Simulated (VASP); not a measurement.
## AlIn3N2: single point with PBE

The system is AlIn3N2.

```
Al In N
1.0
     6.36658    0.00000    0.00000
    -3.18329    5.51362    0.00000
     0.00000    0.00000    3.08335
Al In N
1 3 2
Cartesian
  0.0000 0.0000 0.0000
  3.1833 0.0000 1.5417
  1.5916 2.7568 1.5417
  -1.5916 2.7568 1.5417
  0.0000 3.6757 0.0000
  3.1833 1.8379 0.0000
```

The cell was generated, and may not be a known phase.

| Quantity | Value |
| --- | --- |
| Program | VASP 6.6.1 |
| Task | single point |
| Functional | PBE |
| Potentials or basis | VASP PAW PBE potentials, release 64 (Al, In_d, N) |
| Cutoff | 600 eV |
| k mesh | 2 × 2 × 4 |
| Occupations | gaussian, width 0.15 eV |
| Spin | no spin polarisation |
| Dipole correction | no |
| Further INCAR settings | ALGO = Normal; EDIFF = 1e-06; NBANDS = 35 |

```yaml
Pressure: 0.1 GPa
Band_gap_on_the_k_mesh: zero (bands 26 and 27 overlap by 0.78 eV)
```

Stress tensor (GPa, compression positive):
```
 0.14  0.00  0.00
 0.00  0.14  0.00
 0.00  0.00 -0.01
```

Levels at points of the mesh, in eV from the Fermi level:
```tsv
k point	band 23	band 24	band 25	band 26	band 27	band 28	band 29	band 30
(0.00, 0.00, 0.00)	-1.92	-1.41	-0.70	-0.70	-0.64	2.84	2.84	3.31
(0.50, 0.00, 0.00)	-1.53	-1.51	-1.09	-0.67	-0.41	2.59	2.66	3.02
(0.00, 0.00, 0.50)	-1.62	-1.62	-1.14	-0.78	-0.78	0.33	0.33	2.63
(0.50, 0.00, 0.50)	-2.62	-1.65	-1.42	-1.35	1.03	1.34	1.41	2.72
```

Wall time 48 s on 1 thread of Intel Xeon 8481C, with other jobs on the host, peak memory 0.28 GiB.

Caveat: the k points lie up to 0.57 Å⁻¹ apart, too coarse for converged energies and pressures of a metal; semilocal functionals underestimate gaps, and a narrow one can read as zero; spin-orbit coupling is left out, which moves the levels of the heavy elements.
